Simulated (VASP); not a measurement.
# RbVSe3 (P4mm) in VASP: further runs

The runs below take RbVSe3 through single point, relaxation of cell and atoms, with PBE.

All numbers are computed with VASP 6.6.1; they aren't measurements. Logs are shortened: lines on timing, memory, paths and dates and some standing lists are left out, and cuts for length are marked.

### Step 1. The cell of the first run

It takes space group P4mm (No. 99, tetragonal). The conventional cell has a = 4.730 Å, b = 4.730 Å, c = 6.453 Å, α = 90.00°, β = 90.00°, γ = 90.00°. Within 4.5 Å of Rb (site symmetry 4mm) lie 12 Se at 3.41 to 4.32 Å and 4 V at 4.43 Å. V (site symmetry 4mm) has 5 Se at 2.22 to 2.47 Å within 2.9 Å. Se (site symmetry 4mm) has 1 V at 2.22 Å within 2.9 Å. Se (site symmetry 2mm) has 2 V at 2.47 Å and 4 Se at 3.34 Å within 3.4 Å.

### Step 2. Single point, PBE

INCAR

```
SYSTEM = RbVSe3
PREC = Accurate ; ENCUT = 520
EDIFF = 1E-7 ; ISMEAR = 0
SIGMA = 0.1 ; LREAL = .FALSE.
LASPH = .TRUE. ; NELM = 60
ALGO = Normal ; ISIF = 2
LWAVE = .FALSE. ; LCHARG = .FALSE.
GGA = PE ; NBANDS = 28
```

KPOINTS

```
regular mesh
0
G
  8 8 6
  0 0 0
```

POSCAR

```
RbVSe3
1.0
    4.7303817610      0.0000000000      0.0000000000
    0.0000000000      4.7303817610      0.0000000000
    0.0000000000      0.0000000000      6.4525277030
Rb V Se
1 1 3
Direct
    0.0000000000      0.0000000000      1.0269282923
    0.5000000000      0.5000000000      0.5775382003
    0.5000000000      0.5000000000      0.9215844055
    0.0000000000      0.5000000000      0.4669745509
    0.5000000000      0.0000000000      0.4669745509
```

Potentials or basis: VASP PAW PBE potentials, release 64 (Rb_sv, V_sv, Se).

The run is started by

```
$ cat potpaw_PBE.64/Rb_sv/POTCAR potpaw_PBE.64/V_sv/POTCAR potpaw_PBE.64/Se/POTCAR > POTCAR
$ mpirun -np 1 vasp_std > vasp.out
```

OUTCAR:

```text
SYSTEM = RbVSe3
   PREC = Accurate
   ENCUT = 520
   EDIFF = 1E-7
   ISMEAR = 0
   LREAL = .FALSE.
   LASPH = .TRUE.
   NELM = 60
   ISIF = 2
   GGA = PE

 ion  position               nearest neighbor table
   1  0.000  0.000  0.027-   3 3.41   3 3.41   3 3.41   3 3.41   4 3.70   5 3.70   5 3.70   4 3.70

   2  0.500  0.500  0.578-   3 2.22   4 2.47   5 2.47   5 2.47   4 2.47
   3  0.500  0.500  0.922-   2 2.22   1 3.41   1 3.41   1 3.41   1 3.41
   4  0.000  0.500  0.467-   2 2.47   2 2.47   1 3.70   1 3.70
   5  0.500  0.000  0.467-   2 2.47   2 2.47   1 3.70   1 3.70

  LATTYP: Found a simple tetragonal cell.
 ALAT       =     4.7303817610
 C/A-ratio  =     1.3640606676

  Lattice vectors:

 A1 = (   4.7303817610,   0.0000000000,   0.0000000000)
 A2 = (   0.0000000000,   4.7303817610,   0.0000000000)
 A3 = (   0.0000000000,   0.0000000000,   6.4525277030)

Analysis of symmetry for initial positions (statically):
=====================================================================
 Subroutine PRICEL returns:
 Original cell was already a primitive cell.

 Routine SETGRP: Setting up the symmetry group for a
 simple tetragonal supercell.

 Subroutine GETGRP returns: Found  8 space group operations
 (whereof  8 operations were pure point group operations)
 out of a pool of 16 trial point group operations.

The static configuration has the point symmetry C_4v.

Analysis of symmetry for dynamics (positions and initial velocities):
=====================================================================
 Subroutine PRICEL returns:
 Original cell was already a primitive cell.

 Routine SETGRP: Setting up the symmetry group for a
 simple tetragonal supercell.

 Subroutine GETGRP returns: Found  8 space group operations
 (whereof  8 operations were pure point group operations)
 out of a pool of 16 trial point group operations.

The dynamic configuration has the point symmetry C_4v.

 Subroutine INISYM returns: Found  8 space group operations
 (whereof  8 operations are pure point group operations),
 and found     1 'primitive' translations

----------------------------------------------------------------------------------------

                                     Primitive cell

  volume of cell :     144.3851

  direct lattice vectors                    reciprocal lattice vectors
     4.730381761  0.000000000  0.000000000     0.211399428  0.000000000  0.000000000
     0.000000000  4.730381761  0.000000000     0.000000000  0.211399428  0.000000000
     0.000000000  0.000000000  6.452527703     0.000000000  0.000000000  0.154978025

  length of vectors
     4.730381761  4.730381761  6.452527703     0.211399428  0.211399428  0.154978025

  position of ions in fractional coordinates (direct lattice)
     0.000000000  0.000000000  0.026928292
     0.500000000  0.500000000  0.577538200
     0.500000000  0.500000000  0.921584405
     0.000000000  0.500000000  0.466974551
     0.500000000  0.000000000  0.466974551

  ion indices of the primitive-cell ions
   primitive index   ion index
                 1           1
                 2           2
                 3           3
                 4           4
                 5           5

----------------------------------------------------------------------------------------

 KPOINTS: regular mesh

Automatic generation of k-mesh.
 Grid dimensions read from file:
 generate k-points for:    8    8    6

 Generating k-lattice:

  Cartesian coordinates                     Fractional coordinates (reciprocal lattice)
     0.026424929  0.000000000  0.000000000     0.125000000  0.000000000  0.000000000
     0.000000000  0.026424929  0.000000000     0.000000000  0.125000000  0.000000000
     0.000000000  0.000000000  0.025829671     0.000000000  0.000000000  0.166666667

  Length of vectors
     0.026424929  0.026424929  0.025829671

  Shift w.r.t. Gamma in fractional coordinates (k-lattice)
     0.000000000  0.000000000  0.000000000

 Subroutine IBZKPT returns following result:
 ===========================================

 Found     60 irreducible k-points:

 Following reciprocal coordinates:
            Coordinates               Weight
  0.000000  0.000000  0.000000      1.000000
  0.125000  0.000000  0.000000      4.000000
  0.250000  0.000000  0.000000      4.000000
  0.375000  0.000000  0.000000      4.000000
  0.500000  0.000000  0.000000      2.000000
  0.125000  0.125000  0.000000      4.000000
[... 16 lines left out ...]
  0.375000  0.125000  0.166667     16.000000
  0.500000  0.125000  0.166667      8.000000
 [... further k-points ...]
   k-points           NKPTS =     60   k-points in BZ     NKDIM =     60   number of bands    NBANDS=     28
   number of dos      NEDOS =    301   number of ions     NIONS =      5
   total plane-waves  NPLWV =  62208
   dimension x,y,z NGX =    36 NGY =   36 NGZ =   48
   dimension x,y,z NGXF=    72 NGYF=   72 NGZF=   96
   ions per type =               1   1   3
   NGX,Y,Z   is equivalent  to a cutoff of  12.65, 12.65, 12.37 a.u.
   NGXF,Y,Z  is equivalent  to a cutoff of  25.30, 25.30, 24.73 a.u.
 SYSTEM =  RbVSe3
   PREC   = accura    normal or accurate (medium, high low for compatibility)
   ISTART =      0    job   : 0-new  1-cont  2-samecut
   ICHARG =      2    charge: 1-file 2-atom 10-const
   ISPIN  =      1    spin polarized calculation?
   LNONCOLLINEAR =      F non collinear calculations
   LSORBIT =      F    spin-orbit coupling
   LASPH  =      T    aspherical Exc in radial PAW
   ENCUT  =  520.0 eV  38.22 Ry    6.18 a.u.   8.80  8.80 12.00*2*pi/ulx,y,z
   NELM   =     60;   NELMIN=  2; NELMDL= -5     # of ELM steps
   EDIFF  = 0.1E-06   stopping-criterion for ELM
   LREAL  =      F    real-space projection
   EDIFFG = 0.1E-05   stopping-criterion for IOM
   NSW    =      0    number of steps for IOM
   IBRION =     -1    ionic relax: 0-MD 1-quasi-New 2-CG
   NFREE  =      0    steps in history (QN), initial steepest desc. (CG)
   ISIF   =      2    stress and relaxation
   ISYM   =      2    0-nonsym 1-usesym 2-fastsym
   POTIM  = 0.5000    time-step for ionic-motion
   TEBEG  =    0.0;   TEEND  =   0.0 temperature during run
   PSTRESS=    0.0 pullay stress
   NELECT =      40.0000    total number of electrons
   NUPDOWN=      -1.0000    fix difference up-down
   EMIN   =  10.00;   EMAX   =-10.00  energy-range for DOS
   EFERMI =   0.00;   METHOD = LEGACY
   ISMEAR =     0;   SIGMA  =   0.10  broadening in eV -4-tet -1-fermi 0-gaus
   EFERMI_NEDOS =   21; number of points for ismear=-14 and -15
   IALGO  =     38    algorithm
   IMIX   =      4    mixing-type and parameters
     AMIX     =   0.40;   BMIX     =  1.00
     AMIX_MAG =   1.60;   BMIX_MAG =  1.00
  volume/ion in A,a.u.               =      28.88       194.87
  Fermi-wavevector in a.u.,A,eV,Ry     =   1.067220  2.016754 15.496480  1.138959
  Thomas-Fermi vector in A             =   2.202830
   LORBIT       =      0    0 simple, 1 ext, 2 COOP (PROOUT), +10 PAW based schemes
   GGA     = PE    functional components
   LHFCALC =     F    Hartree Fock is set to
   AEXX    =    0.0000 exact exchange contribution
   IVDW    =     0    specifies the selected vdW correction
   LEPSILON=     F    determine dielectric tensor
   LRPA    =     F    only Hartree local field effects (RPA)
 non-spin polarized calculation
 Gauss-broadening in eV      SIGMA  =   0.10
  energy-cutoff  :      520.00
  volume of cell :      144.39
 maximum number of plane-waves:      3944
 NGX is ok and might be reduce to    36
   NGX = 17   NGY = 17   NGZ = 23

 number of electron      40.0000010 magnetization

 Free energy of the ion-electron system (eV)
  ---------------------------------------------------
  ext. energy  EPLUGINS =         0.00000000
  ---------------------------------------------------
  free energy    TOTEN  =       -23.85292011 eV

  energy without entropy =      -23.83583041  energy(sigma->0) =      -23.84437526

 E-fermi :   2.4711     XC(G=0):  -8.6203

 val. band max:        2.4693288935   @ k =   0.1250   0.0000   0.3333
 cond. band min:       2.4730255308   @ k =   0.1250   0.0000   0.5000
 fundamental gap:      0.0036966373
 Fermi energy:         2.4711020189

 k-point     1 :       0.0000    0.0000    0.0000
  band No.  band energies     occupation
      1     -62.7786      2.00000
      2     -36.7336      2.00000
      3     -36.5697      2.00000
      4     -36.5697      2.00000
      5     -24.2542      2.00000
      6     -11.0436      2.00000
[... 20 lines left out ...]
     27       6.1856      0.00000
     28       6.2235      0.00000

 k-point     2 :       0.1250    0.0000    0.0000
  band No.  band energies     occupation
      1     -62.7786      2.00000
      2     -36.7336      2.00000
      3     -36.5699      2.00000
      4     -36.5696      2.00000
      5     -24.2535      2.00000
      6     -10.9908      2.00000
[... 20 lines left out ...]
     27       6.4123      0.00000
     28       6.6386      0.00000

 k-point     3 :       0.2500    0.0000    0.0000
  band No.  band energies     occupation
      1     -62.7786      2.00000
      2     -36.7336      2.00000
      3     -36.5705      2.00000
      4     -36.5696      2.00000
      5     -24.2519      2.00000
      6     -10.8458      2.00000
[... 20 lines left out ...]
     27       7.0675      0.00000
     28       7.6332      0.00000

 k-point     4 :       0.3750    0.0000    0.0000
  band No.  band energies     occupation
      1     -62.7786      2.00000
      2     -36.7336      2.00000
      3     -36.5710      2.00000
      4     -36.5696      2.00000
      5     -24.2504      2.00000
      6     -10.6594      2.00000
[... 578 lines left out ...]
     27       7.3366      0.00000
     28       7.6375      0.00000

 k-point    23 :       0.3750    0.1250    0.1667
  band No.  band energies     occupation
      1     -62.7786      2.00000
      2     -36.7336      2.00000
      3     -36.5710      2.00000
      4     -36.5698      2.00000
      5     -24.2497      2.00000
      6     -10.5922      2.00000
[... 20 lines left out ...]
     27       7.9555      0.00000
     28       8.2866      0.00000

 k-point    24 :       0.5000    0.1250    0.1667
  band No.  band energies     occupation
      1     -62.7786      2.00000
      2     -36.7336      2.00000
      3     -36.5712      2.00000
      4     -36.5698      2.00000
      5     -24.2491      2.00000
      6     -10.4842      2.00000
[... 20 lines left out ...]
     27       8.0131      0.00000
     28       8.5468      0.00000

 [... further k-points ...]

------------------------ aborting loop because EDIFF is reached ----------------------------------------

  FORCE on cell =-STRESS in cart. coord.  units (eV):
  Direction    XX          YY          ZZ          XY          YZ          ZX
  --------------------------------------------------------------------------------------
  -------------------------------------------------------------------------------------
  Total        0.0766605      0.0766605      0.0925333      0.0000000      0.0000000      0.0000000
  in kB        0.8506683      0.8506683      1.0268015      0.0000000      0.0000000      0.0000000
  external PRESSURE =       0.9093793 kB  Pullay stress =       0.0000000 kB

 VOLUME and BASIS-vectors are now :
 -----------------------------------------------------------------------------
  energy-cutoff  :      520.00
  volume of cell :      144.39
      direct lattice vectors                 reciprocal lattice vectors
     4.730381761  0.000000000  0.000000000     0.211399428  0.000000000  0.000000000
     0.000000000  4.730381761  0.000000000     0.000000000  0.211399428  0.000000000
     0.000000000  0.000000000  6.452527703     0.000000000  0.000000000  0.154978025

 POSITION                                       TOTAL-FORCE (eV/Angst)
 -----------------------------------------------------------------------------------
      0.00000      0.00000      0.17376         0.000000      0.000000     -0.000873
      2.36519      2.36519      3.72658         0.000000     -0.000000     -0.019994
      2.36519      2.36519      5.94655         0.000000      0.000000      0.024284
      0.00000      2.36519      3.01317        -0.000000      0.000000     -0.001709
      2.36519      0.00000      3.01317         0.000000      0.000000     -0.001709
 -----------------------------------------------------------------------------------
    total drift:                                0.000000      0.000000      0.000815

  FREE ENERGIE OF THE ION-ELECTRON SYSTEM (eV)
  ---------------------------------------------------
  free  energy   TOTEN  =       -23.8529201120 eV

  energy  without entropy=      -23.8358304096  energy(sigma->0) =      -23.84437526
```

Wall time 2.7 min (1 thread of Intel Xeon Platinum 8559C (Emerald Rapids), shared host); peak memory 0.4 GiB.

What came out:

```yaml
Free_energy: -23.8529 eV
Pressure: 0.1 GPa
Largest_force: 0.024 eV/Å
Band_gap_on_the_k_mesh: zero (bands 20 and 21 overlap by 0.67 eV)
```

Forces in eV/Å, atoms in the order of the input:
```
Rb   0.000  0.000 -0.001
V    0.000  0.000 -0.020
Se   0.000  0.000  0.024
Se   0.000  0.000 -0.002
Se   0.000  0.000 -0.002
```

Caveat: the run has no spin polarisation.

### Step 3. Relaxation of cell and atoms, PBE

This run uses another cell than the first one, of 27.92 Å³/atom.

INCAR

```
SYSTEM = RbVSe3
ALGO = Normal ; EDIFF = 1E-6
EDIFFG = -0.01 ; ENCUT = 600
GGA = PE ; IBRION = 2
ISIF = 3 ; ISMEAR = 0
LASPH = .TRUE. ; LCHARG = .FALSE.
LREAL = .FALSE. ; LWAVE = .FALSE.
NELM = 80 ; NSW = 100
PREC = Accurate ; SIGMA = 0.1
```

KPOINTS

```
k-points
0
G
  8 8 6
  0 0 0
```

POSCAR

```
RbVSe3
1.0
    4.7791929561      0.0000000000      0.0000000000
    0.0000000000      4.7791929561      0.0000000000
    0.0000000000      0.0000000000      6.1117360134
Rb V Se
1 1 3
Direct
    0.0000000000      0.0000000000      0.9937188834
    0.5000000000      0.5000000000      0.5806766414
    0.5000000000      0.5000000000      0.9425341880
    0.0000000000      0.5000000000      0.4715351436
    0.5000000000      0.0000000000      0.4715351436
```

Potentials or basis: VASP PAW PBE potentials, release 64 (Rb_sv, V_sv, Se).

The run is started by

```
$ cat potpaw_PBE.64/Rb_sv/POTCAR potpaw_PBE.64/V_sv/POTCAR potpaw_PBE.64/Se/POTCAR > POTCAR
$ mpirun -np 1 vasp_std > vasp.out
```

Wall time 88 min (1 thread of Intel Xeon Platinum 8559C (Emerald Rapids), shared host); peak memory 0.48 GiB.

The run converged. Its results:

```
Free energy                           : -23.8528 eV
Relaxed volume                        : 29.00 Å³/atom
Relaxed cell                          : a = 4.732 Å, b = 4.732 Å, c = 6.475 Å, α = 90.00°, β = 90.00°, γ = 90.00°
Space group after relaxing (to 0.1 Å) : P4mm (No. 99)
Energy gained by relaxing             : 1.5 meV/atom
Ionic steps                           : 63
Pressure after relaxing               : 0.0 GPa
Largest force after relaxing          : 0.007 eV/Å
Band gap on the k mesh                : zero (bands 20 and 21 overlap by 0.66 eV)
```

Forces on the atoms (eV/Å):
```
Rb   0.000  0.000 -0.005
V    0.000  0.000 -0.007
Se   0.000  0.000  0.004
Se   0.000  0.000  0.004
Se   0.000  0.000  0.004
```

The path:
| step | energy change (eV) | largest force (eV/Å) | pressure (GPa) | volume (Å³) |
| --- | --- | --- | --- | --- |
| 1 | 0.0000 | 0.1099 | 0.05 | 139.60 |
| 3 | -0.0011 | 0.1144 | -0.06 | 139.71 |
| 5 | -0.0024 | 0.0424 | 0.15 | 139.39 |
| 7 | -0.0030 | 0.0251 | 0.04 | 139.94 |
| 9 | -0.0030 | 0.0271 | 0.00 | 140.08 |
| 11 | -0.0034 | 0.0333 | -0.02 | 140.42 |
| 13 | -0.0041 | 0.0699 | -0.09 | 141.96 |
| 15 | -0.0043 | 0.0313 | -0.03 | 142.05 |
| 17 | -0.0043 | 0.0327 | -0.02 | 142.10 |
| 19 | -0.0044 | 0.0318 | 0.00 | 142.06 |
| 21 | -0.0048 | 0.0281 | 0.02 | 141.83 |
| 23 | -0.0050 | 0.0340 | 0.04 | 141.57 |
| 25 | -0.0051 | 0.0239 | -0.02 | 141.63 |
| 27 | -0.0052 | 0.0207 | -0.05 | 141.71 |
| 29 | -0.0054 | 0.0121 | 0.00 | 141.49 |
| 31 | -0.0054 | 0.0091 | 0.05 | 141.36 |
| 33 | -0.0054 | 0.0300 | 0.02 | 141.42 |
| 35 | -0.0056 | 0.0216 | 0.00 | 141.66 |
| 37 | -0.0056 | 0.0112 | -0.06 | 141.92 |
| 39 | -0.0058 | 0.0039 | -0.01 | 141.96 |
| 41 | -0.0059 | 0.0725 | 0.16 | 142.16 |
| 43 | -0.0060 | 0.0351 | 0.09 | 142.13 |
| 45 | -0.0062 | 0.0699 | 0.06 | 142.61 |
| 47 | -0.0063 | 0.0481 | 0.05 | 142.64 |
| 49 | -0.0067 | 0.0277 | -0.06 | 143.83 |
| 51 | -0.0069 | 0.0211 | 0.03 | 143.99 |
| 53 | -0.0070 | 0.0356 | 0.07 | 144.19 |
| 55 | -0.0071 | 0.0193 | 0.09 | 144.56 |
| 57 | -0.0071 | 0.0360 | -0.01 | 144.84 |
| 59 | -0.0072 | 0.0206 | -0.01 | 144.84 |
| 61 | -0.0072 | 0.0147 | -0.02 | 144.97 |
| 63 | -0.0073 | 0.0073 | -0.03 | 145.01 |

Final structure:
```xyz
5
Lattice="4.7323 0.0000 0.0000 0.0000 4.7323 0.0000 0.0000 0.0000 6.4754" Properties=species:S:1:pos:R:3 pbc="T T T"
Rb    0.0000    0.0000    0.1914
V     2.3662    2.3662    3.7366
Se    2.3662    2.3662    5.9579
Se    0.0000    2.3662    3.0218
Se    2.3662    0.0000    3.0218
```

Levels at points of the mesh, in eV from the Fermi level:
```tsv
k point	band 17	band 18	band 19	band 20	band 21	band 22	band 23	band 24
(0.00, 0.00, 0.00)	-2.29	-1.86	-0.68	-0.42	-0.42	1.24	1.24	1.36
(0.50, 0.00, 0.00)	-2.48	-2.42	-2.02	-1.82	0.34	0.73	0.78	0.96
(0.50, 0.50, 0.00)	-3.04	-1.54	-1.54	-0.14	0.34	0.34	0.49	1.02
(0.00, 0.00, 0.50)	-2.31	-1.94	-0.67	-0.37	-0.37	1.15	1.15	1.30
(0.50, 0.00, 0.50)	-2.51	-2.35	-1.86	-1.05	0.02	0.78	0.85	1.22
(0.50, 0.50, 0.50)	-3.05	-1.02	-1.02	0.20	0.20	0.46	0.74	1.03
```

Caveat: the run has no spin polarisation.
